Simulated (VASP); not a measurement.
Wanted: the native input for a VASP 6.6.1 run.

| Quantity | Value |
| --- | --- |
| Task | single point |
| Functional | PBE |
| Potentials or basis | VASP PAW PBE potentials, release 64 (Cs_sv, Nd_3, Se), 4f in core |
| Cutoff | 500 eV |
| k mesh | 4 × 4 × 2 |
| Occupations | gaussian, width 0.1 eV |
| Spin | no spin polarisation |
| Dipole correction | no |
| Further INCAR settings | ALGO = Normal; EDIFF = 1e-06; NBANDS = 45 |

The structure of Cs2NdSe lies in POSCAR:

```
Cs2NdSe
1.0
    5.0513830900      0.0000000000      0.0000000000
    0.0000000000      5.0513830900      0.0000000000
    0.0000000000      0.0000000000     11.2302046200
Cs Nd Se
4 2 2
Direct
    0.5000000000      0.5000000000      0.0000000000
    0.0000000000      0.0000000000      0.0000000000
    0.0000000000      0.5000000000      0.3584829900
    0.5000000000      0.0000000000      0.6415170100
    0.0000000000      0.5000000000      0.7342339800
    0.5000000000      0.0000000000      0.2657660200
    0.5000000000      0.5000000000      0.5000000000
    0.0000000000      0.0000000000      0.5000000000
```

The cell was generated, and may not be a known phase.

One way to write it, as run:

INCAR

```
SYSTEM = Cs2NdSe
ALGO = Normal ; EDIFF = 1E-6
ENCUT = 500 ; GGA = PE
GGA_COMPAT = .False. ; ISIF = 2
ISMEAR = 0 ; LASPH = .True.
LCHARG = .False. ; LMAXMIX = 6
LREAL = .False. ; LWAVE = .False.
NBANDS = 45 ; NELM = 200
PREC = Accurate ; SIGMA = 0.1
```

KPOINTS

```
k-points
0
Gamma
  4 4 2
  0 0 0
```

Potentials or basis: VASP PAW PBE potentials, release 64 (Cs_sv, Nd_3, Se), 4f in core.

Launch:

```console
$ cat potpaw_PBE.64/Cs_sv/POTCAR potpaw_PBE.64/Nd_3/POTCAR potpaw_PBE.64/Se/POTCAR > POTCAR
$ mpirun -np 1 vasp_std > vasp.out
```

Results of the run:

```json
{
  "Pressure": "6.5 GPa",
  "Largest force": "2.165 eV/Å",
  "Band gap on the k mesh": "zero (bands 35 and 36 overlap by 0.64 eV)"
}
```

Caveat: the stress differs along the axes, from 3 to 9 GPa; spin-orbit coupling is left out, which moves the levels of the heavy elements; the 4f electrons are frozen in the core, so they carry no moment and show no levels; the run has no spin polarisation; forces of over 1 eV/Å act on the atoms, so gaps and moduli don't describe the material at rest.

Wall time 98 s on 1 thread of Intel(R) Xeon(R) 6975P-C (Granite Rapids), with other jobs on the host, peak memory 0.43 GiB.
